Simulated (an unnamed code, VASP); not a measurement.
## VRhBr2: VASP beside the unnamed code

```
V Rh Br
1.0
     3.45217    0.00000    0.00000
    -1.72608    2.98967    0.00000
     0.00000    0.00000   15.45027
V Rh Br
2 2 4
Direct
  0.33333 0.66667 0.75000
  0.66667 0.33333 0.25000
  0.00000 0.00000 0.50000
  0.00000 0.00000 0.00000
  0.33333 0.66667 0.41400
  0.66667 0.33333 0.91400
  0.66667 0.33333 0.58600
  0.33333 0.66667 0.08600
```

Alike in both runs: task single point; functional PBE; k mesh 6 × 6 × 2; occupations gaussian, width 0.1 eV; collinear spin.

|  | VASP | unnamed code |
| --- | --- | --- |
| version | VASP 6.6.1 | unnamed code |
| potentials or method | VASP PAW PBE potentials, release 64 (V_sv, Rh_pv, Br) | scalar-relativistic, plane waves, PAW |
| plane-wave cutoff (eV) | 520 | 420 |
| valence electrons in the cell | 84 | 88 |

|  | VASP | unnamed code | unnamed code less VASP |
| --- | --- | --- | --- |
| gap on the k mesh at the Fermi level (eV) | none | none | - |
| pressure (GPa) | 13.3 | 17.3 | +3.98 |
| traceless stress, the component that is largest in VASP (GPa) | 1.00 | -1.01 | -2.011 |
| rms of the force components (eV/Å) | 1.513 | 1.399 | -0.1146 |
| net moment per atom (μB) | 0.02 | 0.97 | +0.948 |
| size of the moment on the site where the two differ most (μB) | 0.04 | 3.28 | +3.239 |

The net moments are unlike, so the other rows may belong to different states. Site moments also hang on the region over which each program counts them. Atom by atom the forces differ by 0.115 eV/Å (rms over components). A gap of «none» marks a metal or a gap that the smearing closes. VASP's potentials hold 84 valence electrons a cell and the unnamed code's 88, so a difference there can come from the potentials and not from the codes.

Time and hardware:

- unnamed code: 32 s of wall time on 1 thread of an Arm Neoverse V2, started by `dft run input.yaml --threads 1 --pin off --max-ram 2560MiB --backend cpu --events-out ev --progress --plain --runs-dir out`.

Each time is that of a single run on a host shared with other jobs, which can slow it. A time includes anything else that the run computed. The unnamed code was a development build.
